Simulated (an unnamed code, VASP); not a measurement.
**Si16B: VASP beside the unnamed code**

File INCAR:

```
SYSTEM = Si16B
PREC = Accurate ; ENCUT = 520
EDIFF = 1E-6 ; ISMEAR = -1
SIGMA = 0.02 ; LREAL = Auto
LASPH = .True. ; NELM = 150
ALGO = Normal ; ISIF = 2
LWAVE = .False. ; LCHARG = .False.
ISPIN = 2 ; MAGMOM = 0 0 0 0 0 0 0 0 0 0 0 0 0 0 0 0 1
LORBIT = 11 ; GGA = PS
IBRION = 2 ; NSW = 45
EDIFFG = -0.08 ; KPAR = 2
```

Contents of KPOINTS:

```
Automatic mesh
0
Gamma
  2 2 2
  0 0 0
```

File POSCAR:

```
Si16B
1.0
    0.0000000000      5.4300000000      5.4300000000
    5.4300000000      0.0000000000      5.4300000000
    5.4300000000      5.4300000000      0.0000000000
Si B
16 1
Direct
    0.0000000000      0.0000000000      0.0000000000
    0.1250000000      0.1250000000      0.1250000000
    0.0000000000      0.0000000000      0.5000000000
    0.1250000000      0.1250000000      0.6250000000
    0.0000000000      0.5000000000      0.0000000000
    0.1250000000      0.6250000000      0.1250000000
    0.0000000000      0.5000000000      0.5000000000
    0.1250000000      0.6250000000      0.6250000000
    0.5000000000      0.0000000000      0.0000000000
    0.6250000000      0.1250000000      0.1250000000
    0.5000000000      0.0000000000      0.5000000000
    0.6250000000      0.1250000000      0.6250000000
    0.5000000000      0.5000000000      0.0000000000
    0.6250000000      0.6250000000      0.1250000000
    0.5000000000      0.5000000000      0.5000000000
    0.6250000000      0.6250000000      0.6250000000
    0.3727540000      0.3751367000      0.8837013000
```

Input for the unnamed code:

```yaml
crystal:
  lattice:
    - [0.0, 5.43, 5.43]
    - [5.43, 0.0, 5.43]
    - [5.43, 5.43, 0.0]
  atoms:
    - { symbol: Si, position: [0.0, 0.0, 0.0] }
    - { symbol: Si, position: [0.125, 0.125, 0.125] }
    - { symbol: Si, position: [0.0, 0.0, 0.5] }
    - { symbol: Si, position: [0.125, 0.125, 0.625] }
    - { symbol: Si, position: [0.0, 0.5, 0.0] }
    - { symbol: Si, position: [0.125, 0.625, 0.125] }
    - { symbol: Si, position: [0.0, 0.5, 0.5] }
    - { symbol: Si, position: [0.125, 0.625, 0.625] }
    - { symbol: Si, position: [0.5, 0.0, 0.0] }
    - { symbol: Si, position: [0.625, 0.125, 0.125] }
    - { symbol: Si, position: [0.5, 0.0, 0.5] }
    - { symbol: Si, position: [0.625, 0.125, 0.625] }
    - { symbol: Si, position: [0.5, 0.5, 0.0] }
    - { symbol: Si, position: [0.625, 0.625, 0.125] }
    - { symbol: Si, position: [0.5, 0.5, 0.5] }
    - { symbol: Si, position: [0.625, 0.625, 0.625] }
    - { symbol: B, position: [0.372754, 0.3751367, 0.8837013], spin: 1.0 }
magnetization:
  spin_polarized: true
basis:
  ecutwfc: 420.0
kpoints:
  mp_grid: { grid: [2, 2, 2] }
hamiltonian:
  xc: pbesol
  pseudopotentials: { kind: paw, paw: { folder: soft_1 } }
scf:
  occupations: { method: fermi_dirac, width: 0.02 }
  lower_state_search: "off"
relax:
  f_tol: 0.08
  max_steps: 25
  adjacent_minimum: "off"
```

Alike in both runs: task relaxation of the atoms; functional PBEsol; k mesh 2 × 2 × 2; occupations fermi-dirac, width 0.02 eV; collinear spin.

|  | VASP | unnamed code |
| --- | --- | --- |
| version | VASP 6.6.1 | unnamed code |
| potentials or method | VASP PAW PBE potentials, release 64 (Si, B) | scalar-relativistic, plane waves, PAW |
| plane-wave cutoff (eV) | 520 | 420 |
| valence electrons in the cell | 67 | 67 |

|  | VASP | unnamed code | unnamed code less VASP |
| --- | --- | --- | --- |
| net moment per atom (μB) | 0.00 | 0.00 | 0.000 |

VASP's potentials were made for PBE, not for PBEsol, and the unnamed code warns of the same on its side. The unnamed code's warnings: filled band counts differ across k points, seeded moment not kept.

The k mesh is coarse, so the values compare programs but aren't converged.

Cost of the runs:

|  | VASP | unnamed code |
| --- | --- | --- |
| wall time | not given | 40 s |
| run on | 4 cores (one MPI rank each) | 1 thread |
| processor | Intel Xeon 6975P-C (Granite Rapids) | Arm Neoverse V2 |
| launch command | `mpirun -np 4 vasp_std > vasp.out` | `dft run input.yaml --threads 1 --pin off --max-ram 3072MiB --backend cpu --events-out ev --progress --plain --runs-dir out` |

Each time is that of a single run on a shared host, so it is rough. The unnamed code's time covers its whole relaxation, of 3 steps. The unnamed code was a development build. These times show the scale of the cost.
